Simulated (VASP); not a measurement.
# W4S in VASP: a series of runs

Runs on W4S. Level: PBE. Tasks: single point, relaxation of the atoms.

Program: VASP 6.6.1. These are calculated values, not measurements. Logs are shortened: lines on timing, memory, paths and dates and some standing lists are left out, and cuts for length are marked.

## (1) The cell of the first run

The cell holds a slab with vacuum, 5 atoms: a = 3.184 Å, b = 3.184 Å, c = 20.143 Å, α = 90.00°, β = 90.00°, γ = 90.00°.

## (2) Single point, PBE

Contents of INCAR:

```
PREC = Accurate ; ENCUT = 520
EDIFF = 1E-6 ; ISMEAR = 0
SIGMA = 0.1 ; LREAL = F
LASPH = T ; NELM = 80
ALGO = Normal ; ISIF = 2
LWAVE = F ; LCHARG = F
LDIPOL = T ; IDIPOL = 3
DIPOL = 0.5 0.5 0.353 ; GGA = PE
NBANDS = 39
```

Contents of KPOINTS:

```
Automatic mesh
0
Gamma
  8 8 1
```

Contents of POSCAR:

```
W4S
1.0
    3.1836991688      0.0000000000      0.0000000000
    0.0000000000      3.1836991688      0.0000000000
    0.0000000000      0.0000000000     20.1425775749
W S
4 1
Direct
    0.5000000000      0.5000000000      0.1985843165
    0.0000000000      0.0000000000      0.2776134069
    0.5000000000      0.5000000000      0.3599451800
    0.0000000000      0.0000000000      0.4290700901
    0.3750000000      0.5000000000      0.4978288469
```

Potentials or basis: VASP PAW PBE potentials, release 64 (W_sv, S).

On the command line:

```
$ cat potpaw_PBE.64/W_sv/POTCAR potpaw_PBE.64/S/POTCAR > POTCAR
$ mpirun -np 1 vasp_std > vasp.out
```

OUTCAR:

```text
PREC = Accurate
   ENCUT = 520
   EDIFF = 1E-6
   ISMEAR = 0
   LREAL = F
   LASPH = T
   NELM = 80
   ISIF = 2
   GGA = PE

 ion  position               nearest neighbor table
   1  0.500  0.500  0.199-   2 2.76   2 2.76   2 2.76   2 2.76   3 3.25
   2  0.000  0.000  0.278-   1 2.76   1 2.76   1 2.76   1 2.76   3 2.80   3 2.80   3 2.80   3 2.80
                             4 3.05
   3  0.500  0.500  0.360-   4 2.65   4 2.65   4 2.65   4 2.65   2 2.80   2 2.80   2 2.80   2 2.80
                             5 2.81   1 3.25
   4  0.000  0.000  0.429-   5 2.42   5 2.42   3 2.65   3 2.65   3 2.65   3 2.65   5 2.90   5 2.90
                             2 3.05
   5  0.375  0.500  0.498-   4 2.42   4 2.42   3 2.81   4 2.90   4 2.90

  LATTYP: Found a simple tetragonal cell.
 ALAT       =     3.1836991688
 C/A-ratio  =     6.3267841925

  Lattice vectors:

 A1 = (   3.1836991688,   0.0000000000,   0.0000000000)
 A2 = (   0.0000000000,   3.1836991688,   0.0000000000)
 A3 = (   0.0000000000,   0.0000000000,  20.1425775749)

Analysis of symmetry for initial positions (statically):
=====================================================================
 Subroutine PRICEL returns:
 Original cell was already a primitive cell.

 Routine SETGRP: Setting up the symmetry group for a
 simple tetragonal supercell.

 Subroutine GETGRP returns: Found  2 space group operations
 (whereof  2 operations were pure point group operations)
 out of a pool of 16 trial point group operations.

The static configuration has the point symmetry C_1h.

Analysis of symmetry for dynamics (positions and initial velocities):
=====================================================================
 Subroutine PRICEL returns:
 Original cell was already a primitive cell.

 Routine SETGRP: Setting up the symmetry group for a
 simple tetragonal supercell.

 Subroutine GETGRP returns: Found  2 space group operations
 (whereof  2 operations were pure point group operations)
 out of a pool of 16 trial point group operations.

The dynamic configuration has the point symmetry C_1h.

 Subroutine INISYM returns: Found  2 space group operations
 (whereof  2 operations are pure point group operations),
 and found     1 'primitive' translations

----------------------------------------------------------------------------------------

                                     Primitive cell

  volume of cell :     204.1640

  direct lattice vectors                    reciprocal lattice vectors
     3.183699169  0.000000000  0.000000000     0.314100029  0.000000000  0.000000000
     0.000000000  3.183699169  0.000000000     0.000000000  0.314100029  0.000000000
     0.000000000  0.000000000 20.142577575     0.000000000  0.000000000  0.049646079

  length of vectors
     3.183699169  3.183699169 20.142577575     0.314100029  0.314100029  0.049646079

  position of ions in fractional coordinates (direct lattice)
     0.500000000  0.500000000  0.198584317
     0.000000000  0.000000000  0.277613407
     0.500000000  0.500000000  0.359945180
     0.000000000  0.000000000  0.429070090
     0.375000000  0.500000000  0.497828847

  ion indices of the primitive-cell ions
   primitive index   ion index
                 1           1
                 2           2
                 3           3
                 4           4
                 5           5

----------------------------------------------------------------------------------------

 KPOINTS: Automatic mesh

Automatic generation of k-mesh.
 Grid dimensions read from file:
 generate k-points for:    8    8    1

 Generating k-lattice:

  Cartesian coordinates                     Fractional coordinates (reciprocal lattice)
     0.039262504  0.000000000  0.000000000     0.125000000  0.000000000  0.000000000
     0.000000000  0.039262504  0.000000000     0.000000000  0.125000000  0.000000000
     0.000000000  0.000000000  0.049646079     0.000000000  0.000000000  1.000000000

  Length of vectors
     0.039262504  0.039262504  0.049646079

  Shift w.r.t. Gamma in fractional coordinates (k-lattice)
     0.000000000  0.000000000  0.000000000

 Subroutine IBZKPT returns following result:
 ===========================================

 Found     25 irreducible k-points:

 Following reciprocal coordinates:
            Coordinates               Weight
  0.000000  0.000000  0.000000      1.000000
  0.125000  0.000000  0.000000      2.000000
  0.000000  0.125000  0.000000      2.000000
  0.250000  0.000000  0.000000      2.000000
  0.000000  0.250000  0.000000      2.000000
  0.375000  0.000000  0.000000      2.000000
[... 16 lines left out ...]
  0.500000  0.375000  0.000000      2.000000
 -0.375000  0.500000  0.000000      2.000000
   k-points           NKPTS =     25   k-points in BZ     NKDIM =     25   number of bands    NBANDS=     39
   number of dos      NEDOS =    301   number of ions     NIONS =      5
   total plane-waves  NPLWV =  86400
   dimension x,y,z NGX =    24 NGY =   24 NGZ =  150
   dimension x,y,z NGXF=    48 NGYF=   48 NGZF=  300
   ions per type =               4   1
   NGX,Y,Z   is equivalent  to a cutoff of  12.53, 12.53, 12.38 a.u.
   NGXF,Y,Z  is equivalent  to a cutoff of  25.06, 25.06, 24.76 a.u.
 SYSTEM =  unknown system
   PREC   = accura    normal or accurate (medium, high low for compatibility)
   ISTART =      0    job   : 0-new  1-cont  2-samecut
   ICHARG =      2    charge: 1-file 2-atom 10-const
   ISPIN  =      1    spin polarized calculation?
   LNONCOLLINEAR =      F non collinear calculations
   LSORBIT =      F    spin-orbit coupling
   LASPH  =      T    aspherical Exc in radial PAW
   ENCUT  =  520.0 eV  38.22 Ry    6.18 a.u.   5.92  5.92 37.45*2*pi/ulx,y,z
   NELM   =     80;   NELMIN=  2; NELMDL= -5     # of ELM steps
   EDIFF  = 0.1E-05   stopping-criterion for ELM
   LREAL  =      F    real-space projection
   EDIFFG = 0.1E-04   stopping-criterion for IOM
   NSW    =      0    number of steps for IOM
   IBRION =     -1    ionic relax: 0-MD 1-quasi-New 2-CG
   NFREE  =      0    steps in history (QN), initial steepest desc. (CG)
   ISIF   =      2    stress and relaxation
   ISYM   =      2    0-nonsym 1-usesym 2-fastsym
   POTIM  = 0.5000    time-step for ionic-motion
   TEBEG  =    0.0;   TEEND  =   0.0 temperature during run
   PSTRESS=    0.0 pullay stress
   NELECT =      62.0000    total number of electrons
   NUPDOWN=      -1.0000    fix difference up-down
   EMIN   =  10.00;   EMAX   =-10.00  energy-range for DOS
   EFERMI =   0.00;   METHOD = LEGACY
   ISMEAR =     0;   SIGMA  =   0.10  broadening in eV -4-tet -1-fermi 0-gaus
   EFERMI_NEDOS =   21; number of points for ismear=-14 and -15
   IALGO  =     38    algorithm
   IMIX   =      4    mixing-type and parameters
     AMIX     =   0.40;   BMIX     =  1.00
     AMIX_MAG =   1.60;   BMIX_MAG =  1.00
  volume/ion in A,a.u.               =      40.83       275.55
  Fermi-wavevector in a.u.,A,eV,Ry     =   1.100388  2.079431 16.474654  1.210853
  Thomas-Fermi vector in A             =   2.236798
   LORBIT       =      0    0 simple, 1 ext, 2 COOP (PROOUT), +10 PAW based schemes
   GGA     = PE    functional components
   LHFCALC =     F    Hartree Fock is set to
   AEXX    =    0.0000 exact exchange contribution
   IVDW    =     0    specifies the selected vdW correction
   LEPSILON=     F    determine dielectric tensor
   LRPA    =     F    only Hartree local field effects (RPA)
 non-spin polarized calculation
 Gauss-broadening in eV      SIGMA  =   0.10
  energy-cutoff  :      520.00
  volume of cell :      204.16
 maximum number of plane-waves:      5576
   NGX = 11   NGY = 11   NGZ = 75

 dipolmoment           0.000000      0.000000     -0.005388 electrons x Angstroem

 number of electron      61.9999993 magnetization

 dipolmoment           0.000000      0.000000      0.031081 electrons x Angstroem

 Free energy of the ion-electron system (eV)
  ---------------------------------------------------
  ext. energy  EPLUGINS =         0.00000000
  ---------------------------------------------------
  free energy    TOTEN  =       -52.79355546 eV

  energy without entropy =      -52.76559977  energy(sigma->0) =      -52.77957762

 E-fermi :   1.5888     XC(G=0):  -6.0666

 val. band max:        1.5730507173   @ k =   0.0000   0.0000   0.0000
 cond. band min:       1.6142524858   @ k =   0.2500   0.1250   0.0000
 fundamental gap:      0.0412017685
 Fermi energy:         1.5887611792

 k-point     1 :       0.0000    0.0000    0.0000
  band No.  band energies     occupation
      1     -72.7454      2.00000
      2     -72.5249      2.00000
      3     -72.4336      2.00000
      4     -72.3348      2.00000
      5     -37.2134      2.00000
      6     -37.2054      2.00000
[... 31 lines left out ...]
     38       4.0383      0.00000
     39       4.3119      0.00000

 k-point     2 :       0.1250    0.0000    0.0000
  band No.  band energies     occupation
      1     -72.7387      2.00000
      2     -72.5263      2.00000
      3     -72.4307      2.00000
      4     -72.3383      2.00000
      5     -37.2791      2.00000
      6     -37.1763      2.00000
[... 31 lines left out ...]
     38       3.7555      0.00000
     39       4.4769      0.00000

 k-point     3 :       0.0000    0.1250    0.0000
  band No.  band energies     occupation
      1     -72.7386      2.00000
      2     -72.5263      2.00000
      3     -72.4307      2.00000
      4     -72.3383      2.00000
      5     -37.2748      2.00000
      6     -37.1976      2.00000
[... 832 lines left out ...]
 k-point    23 :       0.5000    0.3750    0.0000
  band No.  band energies     occupation
      1     -72.6855      2.00000
      2     -72.5375      2.00000
      3     -72.3860      2.00000
      4     -72.3701      2.00000
      5     -37.5196      2.00000
      6     -37.5007      2.00000
[... 31 lines left out ...]
     38       4.5728      0.00000
     39       4.9513      0.00000

 k-point    24 :      -0.3750    0.5000    0.0000
  band No.  band energies     occupation
      1     -72.6855      2.00000
      2     -72.5375      2.00000
      3     -72.3860      2.00000
      4     -72.3701      2.00000
      5     -37.5123      2.00000
      6     -37.5110      2.00000
[... 31 lines left out ...]
     38       4.6045      0.00000
     39       4.9286      0.00000

 [... further k-points ...]

------------------------ aborting loop because EDIFF is reached ----------------------------------------

 vacuum level on the upper side and lower side of the slab       (xc-potential included)         0.143        -0.425

  FORCE on cell =-STRESS in cart. coord.  units (eV):
  Direction    XX          YY          ZZ          XY          YZ          ZX
  --------------------------------------------------------------------------------------
  -------------------------------------------------------------------------------------
  Total       -1.1657178     -3.1074944     -1.6018988      0.0000000      0.0000000      1.6444325
  in kB       -9.1479742    -24.3860714    -12.5709060      0.0000000      0.0000000     12.9046891
  external PRESSURE =     -15.3683172 kB  Pullay stress =       0.0000000 kB

 VOLUME and BASIS-vectors are now :
 -----------------------------------------------------------------------------
  energy-cutoff  :      520.00
  volume of cell :      204.16
      direct lattice vectors                 reciprocal lattice vectors
     3.183699169  0.000000000  0.000000000     0.314100029  0.000000000  0.000000000
     0.000000000  3.183699169  0.000000000     0.000000000  0.314100029  0.000000000
     0.000000000  0.000000000 20.142577575     0.000000000  0.000000000  0.049646079

 POSITION                                       TOTAL-FORCE (eV/Angst)
 -----------------------------------------------------------------------------------
      1.59185      1.59185      4.00000        -0.052190      0.000000      2.067340
      0.00000      0.00000      5.59185         0.144384      0.000000     -1.747012
      1.59185      1.59185      7.25022        -0.765915      0.000000     -1.952350
      0.00000      0.00000      8.64258         0.113213      0.000000      1.629444
      1.19389      1.59185     10.02756         0.560508      0.000000      0.002579
 -----------------------------------------------------------------------------------
    total drift:                               -0.000021     -0.000000     -0.000292

  FREE ENERGIE OF THE ION-ELECTRON SYSTEM (eV)
  ---------------------------------------------------
  free  energy   TOTEN  =       -52.7935554604 eV

  energy  without entropy=      -52.7655997733  energy(sigma->0) =      -52.77957762

 vacuum level on the upper side and lower side of the slab         6.108         5.506
```

It took 4.8 min on 1 thread of Intel Xeon 6975P-C, shared host; peak memory 0.37 GiB.

What came out:

- Free energy: -52.7936 eV
- Largest force: 2.097 eV/Å
- Band gap on the k mesh: zero (band 31 reaches 2.59 eV, above the bottom of band 32 at 1.26 eV)

Forces on the atoms (eV/Å):
```
W   -0.052  0.000  2.067
W    0.144  0.000 -1.747
W   -0.766  0.000 -1.952
W    0.113  0.000  1.629
S    0.561  0.000  0.003
```

Caveat: spin-orbit coupling is left out, which moves the levels of the heavy elements.

[end of part 1 of 2]
